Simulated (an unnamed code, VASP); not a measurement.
# One calculation of Li3SiN2, two programs

```
Li Si N
1.0
     4.21493    0.00000    0.00000
     0.00000    4.21493    0.00000
     0.00000    0.00000    4.70316
Li Si N
3 1 2
Direct
  0.50000 0.50000 0.50000
  0.00000 0.50000 0.50000
  0.50000 0.00000 0.50000
  0.00000 0.00000 0.00000
  0.00000 0.00000 0.50000
  0.50000 0.50000 0.00000
```

Alike in both runs: task relaxation of cell and atoms; functional PBE; k mesh 4 × 4 × 4; occupations gaussian, width 0.1 eV; no spin polarisation.

|  | VASP | unnamed code |
| --- | --- | --- |
| version | VASP 6.6.1 | unnamed code |
| potentials or method | VASP PAW PBE potentials, release 64 (Li_sv, Si, N) | scalar-relativistic, plane waves, PAW |
| plane-wave cutoff (eV) | 600 | 420 |
| valence electrons in the cell | 23 | 23 |

The unnamed code gave:

```
gap on the k mesh at the Fermi level, each at its own relaxed structure (eV)  : none
relaxed volume (Å³/atom)                                                      : 10.68
relaxed length of the cell vector where the two differ most in proportion (Å) : 4.256
```

Problem. Which values does VASP return?

Solution. gap on the k mesh at the Fermi level, each at its own relaxed structure (eV): none; relaxed volume (Å³/atom): 10.53; relaxed length of the cell vector where the two differ most in proportion (Å): 4.217.

A gap of «none» marks a metal or a gap that the smearing closes.

The k mesh is coarse, so the values compare programs but aren't converged. Noted on VASP's run: the cutoff is under 1.25 times that of the potentials, so the pressure is a little rough; the volume moved by over 15 %.

How long it took:

- unnamed code: 16 s of wall time on 1 thread of an Arm Neoverse V1, started by `dft run input.yaml --threads 1 --pin off --max-ram 2560MiB --backend cpu --events-out ev --progress --plain --runs-dir out`.

Each run was timed once on a shared host, so it is rough. The unnamed code's time covers its whole relaxation, of 8 steps. The unnamed code was a development build. These times show the scale of the cost.
